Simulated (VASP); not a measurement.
## Ti3Pt5: single point with PBE

The system is Ti3Pt5.

```
Ti Pt
1.0
    -2.72670    5.49746    4.11207
     2.72670   -5.49746    4.11207
     2.72670    5.49746   -4.11207
Ti Pt
6 10
Direct
  0.14534 0.29178 0.43712
  0.35466 0.79178 0.14644
  0.85466 0.70822 0.56288
  0.64534 0.20822 0.85356
  0.25000 0.25000 0.00000
  0.75000 0.75000 0.00000
  0.60296 0.71149 0.31445
  0.89704 0.21149 0.10853
  0.39704 0.28851 0.68555
  0.10296 0.78851 0.89147
  0.49285 0.25000 0.24285
  0.00715 0.25000 0.75715
  0.50715 0.75000 0.75715
  0.99285 0.75000 0.24285
  0.75000 0.25000 0.50000
  0.25000 0.75000 0.50000
```

```json
{
  "Program": "VASP 6.6.1",
  "Task": "single point",
  "Functional": "PBE",
  "Potentials or basis": "VASP PAW PBE potentials, release 64 (Ti_sv, Pt)",
  "Cutoff": "520 eV",
  "k mesh": "4 × 4 × 4",
  "Occupations": "gaussian, width 0.1 eV",
  "Spin": "no spin polarisation",
  "Dipole correction": "no",
  "Further INCAR settings": "LREAL = Auto; ALGO = Fast; EDIFF = 1e-07; NBANDS = 100"
}
```

```json
{
 "Pressure": "3.4 GPa",
 "Largest force": "0.090 eV/Å",
 "Band gap on the k mesh": "zero (bands 86 and 87 overlap by 0.34 eV)"
}
```

Forces on the atoms (eV/Å):
```
Ti  -0.072 -0.054  0.000
Ti  -0.072  0.054  0.000
Ti   0.072  0.054  0.000
Ti   0.072 -0.054  0.000
Ti   0.000  0.000  0.000
Ti   0.000  0.000  0.000
Pt   0.060  0.053  0.000
Pt   0.060 -0.053  0.000
Pt  -0.060 -0.053  0.000
Pt  -0.060  0.053  0.000
Pt   0.000  0.027  0.000
Pt   0.000 -0.027  0.000
Pt   0.000 -0.027  0.000
Pt   0.000  0.027  0.000
Pt   0.000  0.000  0.000
Pt   0.000  0.000  0.000
```

Stress tensor (GPa, compression positive):
```
3.34 0.00 0.00
0.00 3.43 0.00
0.00 0.00 3.57
```

Levels at points of the mesh, in eV from the Fermi level:
```
           k point  band 83  band 84  band 85  band 86  band 87  band 88  band 89  band 90
(0.00, 0.00, 0.00)    -0.53    -0.26    -0.21    -0.07     0.43     0.74     0.83     0.88
(0.50, 0.00, 0.00)    -0.30    -0.30    -0.16    -0.16     0.34     0.34     0.54     0.54
(0.00, 0.50, 0.00)    -0.80    -0.79    -0.32    -0.32    -0.16    -0.16     0.51     0.51
(0.50, 0.50, 0.00)    -0.95    -0.94    -0.65    -0.56    -0.04     0.34     0.57     0.62
(0.50, 0.50, 0.50)    -0.08    -0.06     0.13     0.15     0.28     0.32     0.52     0.59
```

Run time: 38 min on 1 thread of Intel(R) Xeon(R) 6975P-C (Granite Rapids) (shared host), peak memory 0.6 GiB.

Caveat: the cell stands under pressure; spin-orbit coupling is left out, which moves the levels of the heavy elements.
